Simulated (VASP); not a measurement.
# Ca3SnGe2 (P-1) in VASP: single point with PBE

Aim: the single point of Ca3SnGe2 with PBE.

All numbers are computed with VASP 6.6.1; they aren't measurements. Logs are shortened: lines on timing, memory, paths and dates and some standing lists are left out, and cuts for length are marked.

### 1 The cell of the first run

The typed cell holds 12 atoms: a = 7.482 Å, b = 7.779 Å, c = 5.813 Å, α = 89.94°, β = 90.02°, γ = 99.98°.

### 2 Single point, PBE

INCAR

```
PREC = Accurate ; ENCUT = 520
EDIFF = 1E-7 ; ISMEAR = -1
SIGMA = 0.1 ; LREAL = False
LASPH = True ; NELM = 100
ALGO = Normal ; ISIF = 2
LWAVE = False ; LCHARG = False
GGA = PE ; NBANDS = 84
```

KPOINTS

```
Automatic mesh
0
Gamma
  3 3 3
  0.5 0.5 0
```

POSCAR

```
Ca3SnGe2
1.0
    4.7882603663      5.7497501764      0.0048373928
    5.0239202656     -5.9387245412     -0.0061307934
    0.0022290084      0.0005134780     -5.8134432799
Sn Ca Ge
2 6 4
Direct
    0.7448399283      0.2903148784      0.7502168147
    0.2563147959      0.7061069419      0.2506330319
   -0.0153345538      0.6842323514      0.7506474523
    1.0164926633      0.3121889734      0.2502062161
    0.4783641366      0.8665235386      0.7505191092
    0.5227896824      0.1298940608      0.2503313174
    0.6647137638      0.6233884615      0.2506878506
    0.3364415114      0.3730348736      0.7501639924
    0.1734864999      0.0256030721     -0.0172155563
    0.8276275539      0.9707813270      0.4827205923
    0.8276718254      0.9708206650      0.0180693780
    0.1735271929      0.0256398564      0.5181348012
```

Potentials or basis: VASP PAW PBE potentials, release 64 (Sn_d, Ca_sv, Ge_d).

Launch:

```sh
cat potpaw_PBE.64/Sn_d/POTCAR potpaw_PBE.64/Ca_sv/POTCAR potpaw_PBE.64/Ge_d/POTCAR > POTCAR
mpirun -np 1 vasp_std > vasp.out
```

OUTCAR:

```text
PREC = Accurate
   ENCUT = 520
   EDIFF = 1E-7
   ISMEAR = -1
   LREAL = False
   LASPH = True
   NELM = 100
   ISIF = 2
   GGA = PE

 ion  position               nearest neighbor table
   1  0.745  0.290  0.750-  11 3.08  10 3.09   8 3.23   3 3.27
   2  0.256  0.706  0.251-   9 3.08  12 3.09   7 3.23   4 3.27
   3  0.985  0.684  0.751-   1 3.27
   4  0.016  0.312  0.250-   2 3.27
   5  0.478  0.867  0.751-  11 3.03  10 3.03
   6  0.523  0.130  0.250-   9 3.03  12 3.03
   7  0.665  0.623  0.251-   2 3.23
   8  0.336  0.373  0.750-   1 3.23
   9  0.173  0.026  0.983-  11 2.56  12 2.70   6 3.03   2 3.08
  10  0.828  0.971  0.483-  12 2.56  11 2.70   5 3.03   1 3.09
  11  0.828  0.971  0.018-   9 2.56  10 2.70   5 3.03   1 3.08
  12  0.174  0.026  0.518-  10 2.56   9 2.70   6 3.03   2 3.09

  LATTYP: Found a triclinic cell.
 ALAT       =    11.4091768659
 B/A-ratio  =     1.3693839509
 C/A-ratio  =     0.5095410298
 COS(alpha) =     0.0001629153
 COS(beta)  =     0.5099826853
 COS(gamma) =     0.7978945183

  Lattice vectors:

 A1 = (  -9.8144096403,   0.1884608868,   5.8147366805)
 A2 = ( -14.6004409982,  -5.5607758116,  -0.0035439922)
 A3 = (  -0.0022290084,  -0.0005134780,   5.8134432799)

Analysis of symmetry for initial positions (statically):
=====================================================================
 Subroutine PRICEL returns:
 Original cell was already a primitive cell.

 Routine SETGRP: Setting up the symmetry group for a
 triclinic supercell.

 Subroutine GETGRP returns: Found  2 space group operations
 (whereof  1 operations were pure point group operations)
 out of a pool of  2 trial point group operations.

The static configuration has the point symmetry C_1 .
 The point group associated with its full space group is S_2 .

Analysis of symmetry for dynamics (positions and initial velocities):
=====================================================================
 Subroutine PRICEL returns:
 Original cell was already a primitive cell.

 Routine SETGRP: Setting up the symmetry group for a
 triclinic supercell.

 Subroutine GETGRP returns: Found  2 space group operations
 (whereof  1 operations were pure point group operations)
 out of a pool of  2 trial point group operations.

The dynamic configuration has the point symmetry C_1 .
[... 115 lines left out ...]
   ISIF   =      2    stress and relaxation
   ISYM   =      2    0-nonsym 1-usesym 2-fastsym
   POTIM  = 0.5000    time-step for ionic-motion
   TEBEG  =    0.0;   TEEND  =   0.0 temperature during run
   PSTRESS=    0.0 pullay stress
   NELECT =     144.0000    total number of electrons
   NUPDOWN=      -1.0000    fix difference up-down
   EMIN   =  10.00;   EMAX   =-10.00  energy-range for DOS
   EFERMI =   0.00;   METHOD = LEGACY
   ISMEAR =    -1;   SIGMA  =   0.10  broadening in eV -4-tet -1-fermi 0-gaus
   EFERMI_NEDOS =   21; number of points for ismear=-14 and -15
   IALGO  =     38    algorithm
   IMIX   =      4    mixing-type and parameters
     AMIX     =   0.40;   BMIX     =  1.00
     AMIX_MAG =   1.60;   BMIX_MAG =  1.00
  volume/ion in A,a.u.               =      27.77       187.40
  Fermi-wavevector in a.u.,A,eV,Ry     =   1.237684  2.338883 20.842227  1.531860
  Thomas-Fermi vector in A             =   2.372240
   LORBIT       =      0    0 simple, 1 ext, 2 COOP (PROOUT), +10 PAW based schemes
   GGA     = PE    functional components
   LHFCALC =     F    Hartree Fock is set to
   AEXX    =    0.0000 exact exchange contribution
   IVDW    =     0    specifies the selected vdW correction
   LEPSILON=     F    determine dielectric tensor
   LRPA    =     F    only Hartree local field effects (RPA)
 non-spin polarized calculation
  energy-cutoff  :      520.00
  volume of cell :      333.24
 maximum number of plane-waves:      8990
   NGX = 27   NGY = 29   NGZ = 21

 number of electron     144.0000000 magnetization

 Free energy of the ion-electron system (eV)
  ---------------------------------------------------
  ext. energy  EPLUGINS =         0.00000000
  ---------------------------------------------------
  free energy    TOTEN  =       -42.85130900 eV

  energy without entropy =      -42.63097760  energy(sigma->0) =      -42.74114330

 E-fermi :   4.4112     XC(G=0):  -9.3089

 val. band max:        4.3689288580   @ k =   0.1667   0.5000   0.3333
 cond. band min:       4.4313153745   @ k =  -0.1667   0.1667   0.0000
 fundamental gap:      0.0623865165
 Fermi energy:         4.4111650107

 k-point     1 :       0.1667    0.1667    0.0000
  band No.  band energies     occupation
      1     -37.3111      2.00000
      2     -37.3084      2.00000
      3     -36.8648      2.00000
      4     -36.8626      2.00000
      5     -36.7963      2.00000
      6     -36.7787      2.00000
[... 1207 lines left out ...]
     83       6.6158      0.00000
     84       6.7282      0.00000

------------------------ aborting loop because EDIFF is reached ----------------------------------------

  FORCE on cell =-STRESS in cart. coord.  units (eV):
  Direction    XX          YY          ZZ          XY          YZ          ZX
  --------------------------------------------------------------------------------------
  -------------------------------------------------------------------------------------
  Total        0.1410196      0.1120346      0.1208546     -0.0245500     -0.0080442      0.0006382
  in kB        0.6780034      0.5386473      0.5810528     -0.1180333     -0.0386754      0.0030683
  external PRESSURE =       0.5992345 kB  Pullay stress =       0.0000000 kB

 VOLUME and BASIS-vectors are now :
 -----------------------------------------------------------------------------
  energy-cutoff  :      520.00
  volume of cell :      333.24
      direct lattice vectors                 reciprocal lattice vectors
     4.788260366  5.749750176  0.004837393     0.103602084  0.087643115  0.000047465
     5.023920266 -5.938724541 -0.006130793     0.100305392 -0.083532061  0.000031081
     0.002229008  0.000513478 -5.813443280    -0.000019573  0.000161020 -0.172015089

 POSITION                                       TOTAL-FORCE (eV/Angst)
 -----------------------------------------------------------------------------------
      5.02668      2.55893     -4.35952        -0.000002      0.001279     -0.000038
      4.77529     -2.71950     -1.46013         0.000002     -0.001279      0.000038
      8.15404      1.59850     -4.36328        -0.012139      0.005372      0.000250
      1.64794     -1.75905     -1.45639         0.012139     -0.005372     -0.000250
      6.64555     -2.39518     -4.36610        -0.007115      0.005926     -0.000223
      3.15639      2.23463     -1.45355         0.007115     -0.005926      0.000223
      6.31524      0.11993     -1.45797        -0.007889      0.005800      0.000163
      3.48674     -0.28051     -4.36170         0.007889     -0.005800     -0.000163
      0.96152      0.84596     -5.71268        -0.008604     -0.005781     -0.004370
      8.84110     -1.00630     -2.80822         0.009217      0.006702     -0.004734
      8.84047     -1.00652     -0.10699         0.008604      0.005781      0.004370
      0.96086      0.84574     -3.01147        -0.009217     -0.006702      0.004734
 -----------------------------------------------------------------------------------
    total drift:                               -0.010842     -0.041128      0.059751

  FREE ENERGIE OF THE ION-ELECTRON SYSTEM (eV)
  ---------------------------------------------------
  free  energy   TOTEN  =       -42.8513089962 eV

  energy  without entropy=      -42.6309776042  energy(sigma->0) =      -42.74114330
```

OSZICAR:

```text
N       E                     dE             d eps       ncg     rms          rms(c)
DAV:   1     0.209561789547E+04    0.20956E+04   -0.66033E+04  2940   0.304E+03
DAV:   2     0.393724939419E+03   -0.17019E+04   -0.16447E+04  2384   0.102E+03
DAV:   3     0.138562985074E+02   -0.37987E+03   -0.36948E+03  2392   0.296E+02
DAV:   4    -0.398514216529E+02   -0.53708E+02   -0.52313E+02  3152   0.110E+02
DAV:   5    -0.438317458719E+02   -0.39803E+01   -0.39307E+01  3584   0.238E+01    0.994E+00
DAV:   6    -0.429632271092E+02    0.86852E+00   -0.38552E+00  3896   0.695E+00    0.514E+00
DAV:   7    -0.428508625992E+02    0.11236E+00   -0.11215E+00  3072   0.378E+00    0.147E+00
DAV:   8    -0.428516809451E+02   -0.81835E-03   -0.25923E-01  3312   0.207E+00    0.335E-01
DAV:   9    -0.428501939169E+02    0.14870E-02   -0.34357E-02  3264   0.116E+00    0.183E-01
DAV:  10    -0.428511601849E+02   -0.96627E-03   -0.72082E-03  3320   0.640E-01    0.960E-02
DAV:  11    -0.428512738719E+02   -0.11369E-03   -0.96592E-04  3424   0.338E-01    0.389E-02
DAV:  12    -0.428513053657E+02   -0.31494E-04   -0.30153E-04  3432   0.145E-01    0.138E-02
DAV:  13    -0.428513064817E+02   -0.11161E-05   -0.38125E-05  3288   0.114E-01    0.674E-03
DAV:  14    -0.428513092501E+02   -0.27684E-05   -0.16695E-05  3224   0.199E-02    0.215E-03
DAV:  15    -0.428513093147E+02   -0.64585E-07   -0.14413E-06  3336   0.144E-02    0.866E-04
DAV:  16    -0.428513090788E+02    0.23582E-06   -0.24377E-07  2136   0.305E-03    0.273E-04
DAV:  17    -0.428513089962E+02    0.82640E-07   -0.38085E-08  1576   0.211E-03
   1 F= -.42851309E+02 E0= -.42741143E+02  d E =-.220331E+00
```

stdout:

```text
POSCAR found type information on POSCAR SnCaGe
 POSCAR found :  3 types and      12 ions
 scaLAPACK will be used
 LDA part: xc-table for (Slater+PW92), standard interpolation
 POSCAR, INCAR and KPOINTS ok, starting setup
 FFT: planning ... GRIDC
 FFT: planning ... GRID_SOFT
 FFT: planning ... GRID
 WAVECAR not read
 entering main loop
```

Wall time 6.8 min (1 thread of Intel Xeon 6975P-C (Granite Rapids), shared host); peak memory 0.6 GiB.

What came out:

* Free energy: -42.8513 eV
* Pressure: 0.1 GPa
* Largest force: 0.013 eV/Å
* Band gap on the k mesh: zero (bands 72 and 73 overlap by 0.26 eV)

Forces in eV/Å, atoms in the order of the input:
```
Sn   0.000  0.001  0.000
Sn   0.000 -0.001  0.000
Ca  -0.012  0.005  0.000
Ca   0.012 -0.005  0.000
Ca  -0.007  0.006  0.000
Ca   0.007 -0.006  0.000
Ca  -0.008  0.006  0.000
Ca   0.008 -0.006  0.000
Ge  -0.009 -0.006 -0.004
Ge   0.009  0.007 -0.005
Ge   0.009  0.006  0.004
Ge  -0.009 -0.007  0.005
```

Caveat: the k points lie up to 0.36 Å⁻¹ apart; spin-orbit coupling is left out, which moves the levels of the heavy elements.

The gap in the log of VASP goes by the Fermi energy; the results here count the filled bands.